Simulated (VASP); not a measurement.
# DyMgF (P4/nmm) in VASP: notebook, part 2 of 2

VASP 6.6.1. The steps go on from the part before.

**3. Relaxation of cell and atoms, PBE**

This run uses another cell than the first one, of 21.01 Å³/atom.

Input file INCAR:

```
ALGO = Normal
EDIFF = 1E-7
EDIFFG = -0.001
ENCUT = 600
GGA = PE
GGA_COMPAT = False
IBRION = 2
ISIF = 3
ISMEAR = 0
LASPH = True
LCHARG = False
LMAXMIX = 6
LREAL = False
LWAVE = False
NELM = 200
NELMIN = 4
NSW = 80
PREC = Accurate
SIGMA = 0.1
```

Input file KPOINTS:

```
k-points
0
Gamma
  10 10 4
```

Input file POSCAR:

```
DyMgF
1.0
    3.4910338943      0.0000000000      0.0000000000
    0.0000000000      3.4910338943      0.0000000000
    0.0000000000      0.0000000000     10.3439256866
Dy Mg F
2 2 2
Direct
    0.0000000000      0.5000000000      0.3778108790
    0.5000000000      0.0000000000      0.6221891210
    0.0000000000      0.5000000000      0.8841791405
    0.5000000000      0.0000000000      0.1158208595
    0.0000000000      0.0000000000      0.0000000000
    0.5000000000      0.5000000000      0.0000000000
```

Potentials or basis: VASP PAW PBE potentials, release 64 (Dy_3, Mg, F), 4f in core.

Launch:

```sh
cat potpaw_PBE.64/Dy_3/POTCAR potpaw_PBE.64/Mg/POTCAR potpaw_PBE.64/F/POTCAR > POTCAR
mpirun -np 1 vasp_std > vasp.out
```

OUTCAR:

```text
EDIFF = 1E-7
   EDIFFG = -0.001
   ENCUT = 600
   GGA = PE
   IBRION = 2
   ISIF = 3
   ISMEAR = 0
   LASPH = True
   LREAL = False
   NELM = 200
   NELMIN = 4
   NSW = 80
   PREC = Accurate

 ion  position               nearest neighbor table
   1  0.000  0.500  0.378-   2 3.53   2 3.53   2 3.53   2 3.53   4 3.67   4 3.67   4 3.67   4 3.67

   2  0.500  0.000  0.622-   1 3.53   1 3.53   1 3.53   1 3.53   3 3.67   3 3.67   3 3.67   3 3.67

   3  0.000  0.500  0.884-   5 2.12   6 2.12   5 2.12   6 2.12   4 3.44   4 3.44   4 3.44   4 3.44
                             2 3.67   2 3.67   2 3.67   2 3.67
   4  0.500  0.000  0.116-   5 2.12   6 2.12   6 2.12   5 2.12   3 3.44   3 3.44   3 3.44   3 3.44
                             1 3.67   1 3.67   1 3.67   1 3.67
   5  0.000  0.000  0.000-   3 2.12   4 2.12   3 2.12   4 2.12
   6  0.500  0.500  0.000-   3 2.12   4 2.12   4 2.12   3 2.12

  LATTYP: Found a simple tetragonal cell.
 ALAT       =     3.4910338943
 C/A-ratio  =     2.9629977823

  Lattice vectors:

 A1 = (   3.4910338943,   0.0000000000,   0.0000000000)
 A2 = (   0.0000000000,   3.4910338943,   0.0000000000)
 A3 = (   0.0000000000,   0.0000000000,  10.3439256866)

Analysis of symmetry for initial positions (statically):
=====================================================================
 Subroutine PRICEL returns:
 Original cell was already a primitive cell.

 Routine SETGRP: Setting up the symmetry group for a
 simple tetragonal supercell.

 Subroutine GETGRP returns: Found 16 space group operations
 (whereof  8 operations were pure point group operations)
 out of a pool of 16 trial point group operations.

The static configuration has the point symmetry D_2d.
 The point group associated with its full space group is D_4h.

Analysis of symmetry for dynamics (positions and initial velocities):
=====================================================================
 Subroutine PRICEL returns:
 Original cell was already a primitive cell.
[... 144 lines left out ...]
   AEXX    =    0.0000 exact exchange contribution
   IVDW    =     0    specifies the selected vdW correction
   LEPSILON=     F    determine dielectric tensor
   LRPA    =     F    only Hartree local field effects (RPA)
 conjugate gradient relaxation of ions
 non-spin polarized calculation
 Gauss-broadening in eV      SIGMA  =   0.10
  energy-cutoff  :      600.00
  volume of cell :      126.06
 maximum number of plane-waves:      4236
 NGX is ok and might be reduce to    28
   NGX = 13   NGY = 13   NGZ = 41

--------------------------------------- Ionic step        1  -------------------------------------------

 number of electron      36.0000002 magnetization

 Free energy of the ion-electron system (eV)
  ---------------------------------------------------
  ext. energy  EPLUGINS =         0.00000000
  ---------------------------------------------------
  free energy    TOTEN  =       -25.35631611 eV

  energy without entropy =      -25.34129960  energy(sigma->0) =      -25.34880786

------------------------ aborting loop because EDIFF is reached ----------------------------------------

  FORCE on cell =-STRESS in cart. coord.  units (eV):
  Direction    XX          YY          ZZ          XY          YZ          ZX
  --------------------------------------------------------------------------------------
  -------------------------------------------------------------------------------------
  Total       -0.0498388     -0.0498388     -0.0761034      0.0000000      0.0000000      0.0000000
  in kB       -0.6334092     -0.6334092     -0.9672105      0.0000000      0.0000000      0.0000000
  external PRESSURE =      -0.7446763 kB  Pullay stress =       0.0000000 kB
[... 227 lines left out ...]
--------------------------------------- Ionic step        7  -------------------------------------------

 number of electron      36.0000002 magnetization

 Free energy of the ion-electron system (eV)
  ---------------------------------------------------
  ext. energy  EPLUGINS =         0.00000000
  ---------------------------------------------------
  free energy    TOTEN  =       -25.35665742 eV

  energy without entropy =      -25.34156708  energy(sigma->0) =      -25.34911225

 E-fermi :   3.1253     XC(G=0):  -9.3356

 val. band max:        3.1195923123   @ k =   0.3000   0.1000   0.5000
 cond. band min:       3.1281309968   @ k =   0.4000   0.4000   0.5000
 fundamental gap:      0.0085386845
 Fermi energy:         3.1252644444

 k-point     1 :       0.0000    0.0000    0.0000
  band No.  band energies     occupation
      1     -23.2555      2.00000
      2     -21.9961      2.00000
      3     -20.3841      2.00000
      4     -20.0750      2.00000
      5     -20.0750      2.00000
      6     -20.0590      2.00000
[... 589 lines left out ...]
     21       4.9947      0.00000
     22       5.1354      0.00000

 [... further k-points ...]

------------------------ aborting loop because EDIFF is reached ----------------------------------------

  FORCE on cell =-STRESS in cart. coord.  units (eV):
  Direction    XX          YY          ZZ          XY          YZ          ZX
  --------------------------------------------------------------------------------------
  -------------------------------------------------------------------------------------
  Total       -0.0041394     -0.0041394      0.0039618      0.0000000     -0.0000000      0.0000000
  in kB       -0.0526738     -0.0526738      0.0504131      0.0000000     -0.0000000      0.0000000
  external PRESSURE =      -0.0183115 kB  Pullay stress =       0.0000000 kB
[... 21 lines left out ...]
  FREE ENERGIE OF THE ION-ELECTRON SYSTEM (eV)
  ---------------------------------------------------
  free  energy   TOTEN  =       -25.3566574203 eV

  energy  without entropy=      -25.3415670772  energy(sigma->0) =      -25.34911225

 reached required accuracy - stopping structural energy minimisation
```

OSZICAR:

```text
N       E                     dE             d eps       ncg     rms          rms(c)
DAV:   1     0.283624404376E+03    0.28362E+03   -0.17150E+04  2772   0.161E+03
DAV:   2     0.302085324185E+02   -0.25342E+03   -0.24807E+03  3098   0.470E+02
[... 52 lines left out ...]
   6 F= -.25356656E+02 E0= -.25349109E+02  d E =-.922746E-04
       N       E                     dE             d eps       ncg     rms          rms(c)
DAV:   1    -0.253566624739E+02   -0.69217E-05   -0.35956E-04  2772   0.164E-01    0.196E-02
DAV:   2    -0.253566583126E+02    0.41613E-05   -0.37113E-05  3180   0.438E-02    0.621E-03
DAV:   3    -0.253566575707E+02    0.74199E-06   -0.18505E-06  3646   0.100E-02    0.317E-03
DAV:   4    -0.253566573647E+02    0.20595E-06   -0.47186E-07  3220   0.496E-03    0.122E-03
DAV:   5    -0.253566574203E+02   -0.55633E-07   -0.52303E-08  1494   0.198E-03
   7 F= -.25356657E+02 E0= -.25349112E+02  d E =-.188262E-05
```

Wall time 5.4 min (1 thread of Intel Xeon 6975P-C (Granite Rapids), shared host); peak memory 0.41 GiB.

Results:

| Item | Value |
| --- | --- |
| Free energy | -25.3567 eV |
| Relaxed volume | 20.98 Å³/atom |
| Relaxed cell | a = 3.490 Å, b = 3.490 Å, c = 10.338 Å, α = 90.00°, β = 90.00°, γ = 90.00° |
| Space group after relaxing (to 0.1 Å) | P4/nmm (No. 129) |
| Energy gained by relaxing | 0.1 meV/atom |
| Ionic steps | 7 |
| Pressure after relaxing | 0.0 GPa |
| Band gap on the k mesh | zero (bands 18 and 19 overlap by 0.60 eV) |

Step by step:
| step | energy change (eV) | largest force (eV/Å) | pressure (GPa) | volume (Å³) |
| --- | --- | --- | --- | --- |
| 1 | 0.0000 | 0.0351 | -0.07 | 126.06 |
| 2 | -0.0002 | 0.0279 | 0.01 | 125.89 |
| 3 | -0.0002 | 0.0237 | 0.06 | 125.79 |
| 4 | -0.0003 | 0.0090 | 0.01 | 125.88 |
| 5 | -0.0003 | 0.0019 | -0.01 | 125.92 |
| 6 | -0.0003 | 0.0012 | -0.01 | 125.93 |
| 7 | -0.0003 | 0.0004 | 0.00 | 125.91 |

Final structure:
```
Dy Mg F
1.0
     3.48980    0.00000    0.00000
     0.00000    3.48980    0.00000
     0.00000    0.00000   10.33841
Dy Mg F
2 2 2
Direct
  0.00000 0.50000 0.37726
  0.50000 0.00000 0.62274
  0.00000 0.50000 0.88449
  0.50000 0.00000 0.11551
  0.00000 0.00000 0.00000
  0.50000 0.50000 0.00000
```

Caveat: spin-orbit coupling is left out, which moves the levels of the heavy elements; the 4f electrons are frozen in the core, so they carry no moment and show no levels; the run has no spin polarisation. Spin polarisation is off, so any magnetic state and its effect on volume and gap are missing.

**4. Relaxation of cell and atoms, PBE**

This run uses another cell than the first one, of 17.95 Å³/atom.

Input file INCAR:

```
  PREC = Accurate
  ENCUT = 600
  EDIFF = 1E-7
  ISMEAR = 0
  SIGMA = 0.2
  LREAL = False
  LASPH = True
  NELM = 200
  ALGO = Normal
  ISIF = 3
  LWAVE = False
  LCHARG = False
  GGA = PE
  IBRION = 2
  NSW = 36
  EDIFFG = -0.08
  GGA_COMPAT = False
  NELMIN = 4
  LMAXMIX = 6
```

Input file KPOINTS:

```
Automatic mesh
0
Gamma
  4 4 3
```

Input file POSCAR:

```
DyMgF
1.0
    4.0246575800      0.0000000000      0.0000000000
    0.0000000000      4.0246575800      0.0000000000
    0.0000000000      0.0000000000      6.6505305000
Dy Mg F
2 2 2
Direct
    0.0000000000      0.5000000000      0.3300000100
    0.5000000000      0.0000000000      0.6699999900
    0.0000000000      0.5000000000      0.8299999800
    0.5000000000      0.0000000000      0.1700000200
    0.0000000000      0.0000000000      0.0000000000
    0.5000000000      0.5000000000      0.0000000000
```

Launch:

```sh
cat potpaw_PBE.64/Dy_3/POTCAR potpaw_PBE.64/Mg/POTCAR potpaw_PBE.64/F/POTCAR > POTCAR
mpirun -np 1 vasp_std > vasp.out
```

Wall time 9.6 min (1 thread of Intel Xeon Platinum 8488C (Sapphire Rapids), shared host); peak memory 0.25 GiB.

It converged, with:

```
Free energy                           : -24.8446 eV
Relaxed volume                        : 19.98 Å³/atom
Relaxed cell                          : a = 3.594 Å, b = 3.594 Å, c = 9.279 Å, α = 90.00°, β = 90.00°, γ = 90.00°
Space group after relaxing (to 0.1 Å) : P4/nmm (No. 129)
Energy gained by relaxing             : 397.3 meV/atom
Ionic steps                           : 26
Pressure after relaxing               : 0.0 GPa
Largest force after relaxing          : 0.077 eV/Å
Band gap on the k mesh                : zero (bands 18 and 19 overlap by 0.30 eV)
```

Forces on the atoms (eV/Å):
```
Dy   0.000  0.000 -0.021
Dy   0.000  0.000  0.021
Mg   0.000  0.000  0.077
Mg   0.000  0.000 -0.077
F    0.000  0.000  0.000
F    0.000  0.000  0.000
```

Stress tensor (GPa, compression positive):
```
 0.16  0.00  0.00
 0.00  0.16  0.00
 0.00  0.00 -0.23
```

The path:
```
step  energy change (eV)  largest force (eV/Å)  pressure (GPa)  volume (Å³)
   1              0.0000                2.8166            7.03       107.72
   2             -0.8266                1.5993           -0.49       120.48
   3             -0.9197                1.1298           -2.75       126.69
   4             -1.2713                0.7657           -1.70       123.28
   5             -1.6813                0.9036            1.07       116.66
   6             -1.7219                0.9183            2.62       113.56
   7             -1.9117                0.6959            1.88       115.54
   8             -1.9195                0.7706            1.79       116.11
   9             -2.0048                0.5679            0.14       119.65
  10             -2.0356                0.3475           -1.34       123.37
  11             -2.0930                0.2017           -0.62       121.68
  12             -2.1264                0.0950            0.74       119.02
  13             -2.1620                0.0753            0.25       120.54
  14             -2.2658                0.1247           -1.38       124.78
  15             -2.0945                0.4399           -5.82       131.90
  16             -2.2897                0.0962           -1.92       126.07
  17             -2.2976                0.1539           -2.58       127.28
  18             -2.3068                0.1610           -2.62       127.19
  19             -2.3188                0.1816           -2.73       126.97
  20             -2.3205                0.1932           -2.78       126.85
  21             -2.3391                0.1702           -2.29       125.71
  22             -2.3714                0.1908           -0.73       122.44
  23             -2.3753                0.2515            0.10       120.86
  24             -2.3777                0.2201            0.09       120.76
  25             -2.3830                0.1235            0.07       120.47
  26             -2.3839                0.0774            0.03       119.87
```

Final structure:
```yaml
crystal:
  lattice:
    - [3.59413, 0.00000, 0.00000]
    - [0.00000, 3.59413, 0.00000]
    - [0.00000, 0.00000, 9.27930]
  atoms:
    - { symbol: Dy, position: [0.00000, 0.50000, 0.37939] }
    - { symbol: Dy, position: [0.50000, 0.00000, 0.62061] }
    - { symbol: Mg, position: [0.00000, 0.50000, 0.87744] }
    - { symbol: Mg, position: [0.50000, 0.00000, 0.12256] }
    - { symbol: F, position: [0.00000, 0.00000, 0.00000] }
    - { symbol: F, position: [0.50000, 0.50000, 0.00000] }
```

Levels at points of the mesh, in eV from the Fermi level:
| k point | band 16 | band 17 | band 18 | band 19 | band 20 | band 21 |
| --- | --- | --- | --- | --- | --- | --- |
| (0.00, 0.00, 0.00) | -2.85 | -1.13 | -0.67 | -0.19 | 1.33 | 2.30 |
| (0.50, 0.00, 0.00) | -1.77 | -1.25 | -1.25 | 1.25 | 1.25 | 1.44 |
| (0.50, 0.50, 0.00) | -1.55 | -0.49 | -0.49 | 1.22 | 1.22 | 2.02 |

Caveat: the k points lie up to 0.44 Å⁻¹ apart in the final cell; a cell axis changed by over 15 % at a fixed basis, so the end point is rough; spin-orbit coupling is left out, which moves the levels of the heavy elements; the 4f electrons are frozen in the core, so they carry no moment and show no levels; the run has no spin polarisation; the relaxation stopped at a loose force limit of 0.08 eV/Å, so its end isn't a converged minimum. With open d or f shells a metallic result of PBE can be an artefact of self-interaction; +U or a hybrid may open a gap.

**5. Summary**

```tsv
cell	k mesh	smearing	gap on the mesh (eV)	pressure (GPa)	relaxed volume (Å³/atom)	largest force (eV/Å)
relaxed from a = 3.487, b = 3.487, c = 10.338 Å, 6 atoms, atomic positions A	10 × 10 × 4	gaussian 0.1 eV	none	0.0	21.00	0.01
relaxed from a = 3.491, b = 3.491, c = 10.344 Å, 6 atoms, atomic positions B	10 × 10 × 4	gaussian 0.1 eV	none	0.0	20.98	-
relaxed from a = 4.025, b = 4.025, c = 6.651 Å, 6 atoms, atomic positions C	4 × 4 × 3	gaussian 0.2 eV	none	0.0	19.98	0.08
```

Alike in all rows: task relaxation of cell and atoms; level PBE; potentials or basis VASP PAW PBE potentials, release 64 (Dy_3, Mg, F), 4f in core; no spin polarisation; cutoff (eV) 600.

Caveats: some runs use coarse meshes; spin-orbit coupling is left out, which moves the levels of the heavy elements; the 4f electrons are frozen in the core, so they carry no moment and show no levels; the run has no spin polarisation; a cell axis changed by over 15 % at a fixed basis, so the end point is rough (at least some runs); the relaxation stopped at a loose force limit of 0.08 eV/Å, so its end isn't a converged minimum (at least some runs).

Absolute energies hang on the potentials; compare differences alone.

The gap in the log of VASP goes by the Fermi energy; the results here count the filled bands.